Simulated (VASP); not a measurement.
# BaCa3O4 (Pm-3m) in VASP: single point with PBEsol

Aim: the single point of BaCa3O4 with PBEsol.

Program: VASP 6.6.1. These are calculated values, not measurements. Logs are shortened: lines on timing, memory, paths and dates and some standing lists are left out, and cuts for length are marked.

**1. The cell of the first run**

The structure is cubic, space group Pm-3m (No. 221). Conventional cell: a = 5.108 Å, b = 5.108 Å, c = 5.108 Å, α = 90.00°, β = 90.00°, γ = 90.00°. Within 3.4 Å of Ba (site symmetry m-3m) lie 6 O at 2.55 Å. Ca (site symmetry 4/mmm) has 6 O at 2.55 Å within 3.4 Å. Within 3.4 Å of O (site symmetry m-3m) lie 6 Ca at 2.55 Å. O (site symmetry 4/mmm) has 2 Ba at 2.55 Å and 4 Ca at 2.55 Å within 3.4 Å.

**2. Single point, PBEsol**

Input file INCAR:

```
SYSTEM = BaCa3O4
PREC = Accurate ; ENCUT = 600
EDIFF = 1E-6 ; ISMEAR = 0
SIGMA = 0.01 ; LREAL = .FALSE.
LASPH = .TRUE. ; NELM = 120
ALGO = Normal ; ISIF = 2
LWAVE = .FALSE. ; LCHARG = .TRUE.
GGA = PS ; LELF = .TRUE.
LVHAR = .TRUE. ; NBANDS = 42
GGA_COMPAT = .FALSE.
```

Input file KPOINTS:

```
Automatic mesh
0
G
  3 3 3
  0 0 0
```

Input file POSCAR:

```
BaCa3O4
1.0
    5.1082460000      0.0000000000      0.0000000000
    0.0000000000      5.1082460000      0.0000000000
    0.0000000000      0.0000000000      5.1082460000
Ba Ca O
1 3 4
Direct
    0.5000000000      0.5000000000      0.5000000000
    0.0000000000      0.0000000000      0.5000000000
    0.0000000000      0.5000000000      0.0000000000
    0.5000000000      0.0000000000      0.0000000000
    0.0000000000      0.0000000000      0.0000000000
    0.5000000000      0.5000000000      0.0000000000
    0.5000000000      0.0000000000      0.5000000000
    0.0000000000      0.5000000000      0.5000000000
```

Potentials or basis: VASP PAW PBE potentials, release 64 (Ba_sv, Ca_sv, O).

Run with:

```
$ cat potpaw_PBE.64/Ba_sv/POTCAR potpaw_PBE.64/Ca_sv/POTCAR potpaw_PBE.64/O/POTCAR > POTCAR
$ mpirun -np 1 vasp_std > vasp.out
```

OUTCAR:

```text
SYSTEM = BaCa3O4
   PREC = Accurate
   ENCUT = 600
   EDIFF = 1E-6
   ISMEAR = 0
   LREAL = .FALSE.
   LASPH = .TRUE.
   NELM = 120
   ISIF = 2
   GGA = PS

 ion  position               nearest neighbor table
   1  0.500  0.500  0.500-   6 2.55   7 2.55   8 2.55   6 2.55   7 2.55   8 2.55   3 3.61   4 3.61
                             2 3.61   2 3.61   4 3.61   3 3.61   4 3.61   2 3.61   3 3.61   4 3.61
   2  0.000  0.000  0.500-   5 2.55   7 2.55   8 2.55   5 2.55   8 2.55   7 2.55   1 3.61   1 3.61
                             1 3.61   1 3.61
   3  0.000  0.500  0.000-   5 2.55   6 2.55   8 2.55   8 2.55   5 2.55   6 2.55   1 3.61   1 3.61
                             1 3.61   1 3.61
   4  0.500  0.000  0.000-   5 2.55   6 2.55   7 2.55   7 2.55   6 2.55   5 2.55   1 3.61   1 3.61
                             1 3.61   1 3.61
   5  0.000  0.000  0.000-   2 2.55   3 2.55   4 2.55   2 2.55   3 2.55   4 2.55
   6  0.500  0.500  0.000-   1 2.55   3 2.55   4 2.55   1 2.55   4 2.55   3 2.55
   7  0.500  0.000  0.500-   1 2.55   2 2.55   4 2.55   4 2.55   1 2.55   2 2.55
   8  0.000  0.500  0.500-   1 2.55   2 2.55   3 2.55   3 2.55   2 2.55   1 2.55

  LATTYP: Found a simple cubic cell.
 ALAT       =     5.1082460000

  Lattice vectors:

 A1 = (   5.1082460000,   0.0000000000,   0.0000000000)
 A2 = (   0.0000000000,   5.1082460000,   0.0000000000)
 A3 = (   0.0000000000,   0.0000000000,   5.1082460000)

Analysis of symmetry for initial positions (statically):
=====================================================================
 Subroutine PRICEL returns:
 Original cell was already a primitive cell.

 Routine SETGRP: Setting up the symmetry group for a
 simple cubic supercell.

 Subroutine GETGRP returns: Found 48 space group operations
 (whereof 48 operations were pure point group operations)
 out of a pool of 48 trial point group operations.

The static configuration has the point symmetry O_h .

Analysis of symmetry for dynamics (positions and initial velocities):
=====================================================================
 Subroutine PRICEL returns:
 Original cell was already a primitive cell.

 Routine SETGRP: Setting up the symmetry group for a
 simple cubic supercell.

 Subroutine GETGRP returns: Found 48 space group operations
 (whereof 48 operations were pure point group operations)
 out of a pool of 48 trial point group operations.

The dynamic configuration has the point symmetry O_h .

 Subroutine INISYM returns: Found 48 space group operations
 (whereof 48 operations are pure point group operations),
 and found     1 'primitive' translations
[... 93 lines left out ...]
   ISYM   =      2    0-nonsym 1-usesym 2-fastsym
   POTIM  = 0.5000    time-step for ionic-motion
   TEBEG  =    0.0;   TEEND  =   0.0 temperature during run
   PSTRESS=    0.0 pullay stress
   NELECT =      64.0000    total number of electrons
   NUPDOWN=      -1.0000    fix difference up-down
   EMIN   =  10.00;   EMAX   =-10.00  energy-range for DOS
   EFERMI =   0.00;   METHOD = LEGACY
   ISMEAR =     0;   SIGMA  =   0.01  broadening in eV -4-tet -1-fermi 0-gaus
   EFERMI_NEDOS =   21; number of points for ismear=-14 and -15
   IALGO  =     38    algorithm
   IMIX   =      4    mixing-type and parameters
     AMIX     =   0.40;   BMIX     =  1.00
     AMIX_MAG =   1.60;   BMIX_MAG =  1.00
  volume/ion in A,a.u.               =      16.66       112.44
  Fermi-wavevector in a.u.,A,eV,Ry     =   1.281926  2.422489 22.358927  1.643335
  Thomas-Fermi vector in A             =   2.414268
   LORBIT       =      0    0 simple, 1 ext, 2 COOP (PROOUT), +10 PAW based schemes
   GGA     = PS    functional components
   LHFCALC =     F    Hartree Fock is set to
   AEXX    =    0.0000 exact exchange contribution
   IVDW    =     0    specifies the selected vdW correction
   LEPSILON=     F    determine dielectric tensor
   LRPA    =     F    only Hartree local field effects (RPA)
 non-spin polarized calculation
 Gauss-broadening in eV      SIGMA  =   0.01
  energy-cutoff  :      600.00
  volume of cell :      133.30
 maximum number of plane-waves:      4457
 NGX is ok and might be reduce to    42

 number of electron      63.9999976 magnetization

 Free energy of the ion-electron system (eV)
  ---------------------------------------------------
  ext. energy  EPLUGINS =         0.00000000
  ---------------------------------------------------
  free energy    TOTEN  =       -51.03266273 eV

  energy without entropy =      -51.03266273  energy(sigma->0) =      -51.03266273

 E-fermi :   2.6056     XC(G=0): -10.1577

 val. band max:        2.5125073957   @ k =   0.0000   0.0000   0.0000
 cond. band min:       4.7496181316   @ k =   0.0000   0.0000   0.0000
 fundamental gap:      2.2371107359
 Fermi energy:         2.6056042413

 k-point     1 :       0.0000    0.0000    0.0000
  band No.  band energies     occupation
      1     -36.7688      2.00000
      2     -36.7233      2.00000
      3     -36.7233      2.00000
      4     -22.2716      2.00000
      5     -17.9954      2.00000
      6     -17.9954      2.00000
[... 169 lines left out ...]
     41       8.4507      0.00000
     42       8.6077      0.00000

------------------------ aborting loop because EDIFF is reached ----------------------------------------

  FORCE on cell =-STRESS in cart. coord.  units (eV):
  Direction    XX          YY          ZZ          XY          YZ          ZX
  --------------------------------------------------------------------------------------
  -------------------------------------------------------------------------------------
  Total       -2.9629707     -2.9629707     -2.9629707     -0.0000000     -0.0000000      0.0000000
  in kB      -35.6141451    -35.6141451    -35.6141451     -0.0000000     -0.0000000      0.0000000
  external PRESSURE =     -35.6141451 kB  Pullay stress =       0.0000000 kB

 VOLUME and BASIS-vectors are now :
 -----------------------------------------------------------------------------
  energy-cutoff  :      600.00
  volume of cell :      133.30
      direct lattice vectors                 reciprocal lattice vectors
     5.108246000  0.000000000  0.000000000     0.195761911  0.000000000  0.000000000
     0.000000000  5.108246000  0.000000000     0.000000000  0.195761911  0.000000000
     0.000000000  0.000000000  5.108246000     0.000000000  0.000000000  0.195761911

 POSITION                                       TOTAL-FORCE (eV/Angst)
 -----------------------------------------------------------------------------------
      2.55412      2.55412      2.55412         0.000000      0.000000      0.000000
      0.00000      0.00000      2.55412         0.000000      0.000000      0.000000
      0.00000      2.55412      0.00000         0.000000      0.000000      0.000000
      2.55412      0.00000      0.00000         0.000000      0.000000      0.000000
      0.00000      0.00000      0.00000         0.000000      0.000000      0.000000
      2.55412      2.55412      0.00000         0.000000      0.000000      0.000000
      2.55412      0.00000      2.55412         0.000000      0.000000      0.000000
      0.00000      2.55412      2.55412         0.000000      0.000000      0.000000
 -----------------------------------------------------------------------------------
    total drift:                                0.000000      0.000000     -0.000000

  FREE ENERGIE OF THE ION-ELECTRON SYSTEM (eV)
  ---------------------------------------------------
  free  energy   TOTEN  =       -51.0326627348 eV

  energy  without entropy=      -51.0326627348  energy(sigma->0) =      -51.03266273
```

OSZICAR:

```text
N       E                     dE             d eps       ncg     rms          rms(c)
DAV:   1     0.689664298261E+03    0.68966E+03   -0.34526E+04   336   0.167E+03
DAV:   2     0.198776063072E+01   -0.68768E+03   -0.65485E+03   408   0.438E+02
DAV:   3    -0.559902438804E+02   -0.57978E+02   -0.57486E+02   486   0.125E+02
DAV:   4    -0.582562299073E+02   -0.22660E+01   -0.22579E+01   480   0.234E+01
DAV:   5    -0.583814914147E+02   -0.12526E+00   -0.12521E+00   520   0.414E+00    0.182E+01
DAV:   6    -0.512893779124E+02    0.70921E+01   -0.43093E+01   448   0.323E+01    0.101E+01
DAV:   7    -0.511407887207E+02    0.14859E+00   -0.53739E+00   440   0.108E+01    0.497E+00
DAV:   8    -0.510581743314E+02    0.82614E-01   -0.76018E-01   432   0.416E+00    0.143E+00
DAV:   9    -0.510285600960E+02    0.29614E-01   -0.12892E-01   472   0.187E+00    0.440E-01
DAV:  10    -0.510323263156E+02   -0.37662E-02   -0.37837E-02   488   0.733E-01    0.268E-01
DAV:  11    -0.510329063474E+02   -0.58003E-03   -0.90612E-03   456   0.484E-01    0.137E-01
DAV:  12    -0.510326542523E+02    0.25210E-03   -0.18239E-03   504   0.225E-01    0.352E-02
DAV:  13    -0.510326645423E+02   -0.10290E-04   -0.39996E-04   416   0.825E-02    0.208E-02
DAV:  14    -0.510326636258E+02    0.91650E-06   -0.29986E-05   480   0.280E-02    0.118E-02
DAV:  15    -0.510326627348E+02    0.89100E-06   -0.55179E-06   392   0.107E-02
   1 F= -.51032663E+02 E0= -.51032663E+02  d E =-.143476E-40
```

stdout:

```text
POSCAR found type information on POSCAR BaCaO
 POSCAR found :  3 types and       8 ions
 scaLAPACK will be used
 -----------------------------------------------------------------------------
|                                                                             |
|                                                                             |
|     You enforced a specific xc type in the INCAR file but a different       |
|     I HOPE YOU KNOW WHAT YOU ARE DOING!                                     |
|                                                                             |
 -----------------------------------------------------------------------------

 LDA part: xc-table for (Slater+PW92), standard interpolation
 POSCAR, INCAR and KPOINTS ok, starting setup
 FFT: planning ... GRIDC
 FFT: planning ... GRID_SOFT
 FFT: planning ... GRID
 WAVECAR not read
 entering main loop
```

It took 53 s on 1 thread of Intel Xeon 8481C, shared host; peak memory 0.26 GiB.

What came out:

```yaml
Free_energy: -51.0327 eV
Pressure: -3.6 GPa
Band_gap_on_the_k_mesh: 2.24 eV
```

Caveat: the cell stands under tension; the PAW data sets were made with another functional, which shifts forces and pressure a little; spin-orbit coupling is left out, which moves the levels of the heavy elements; an odd mesh through Γ misses points on the zone boundary, where band edges can lie.
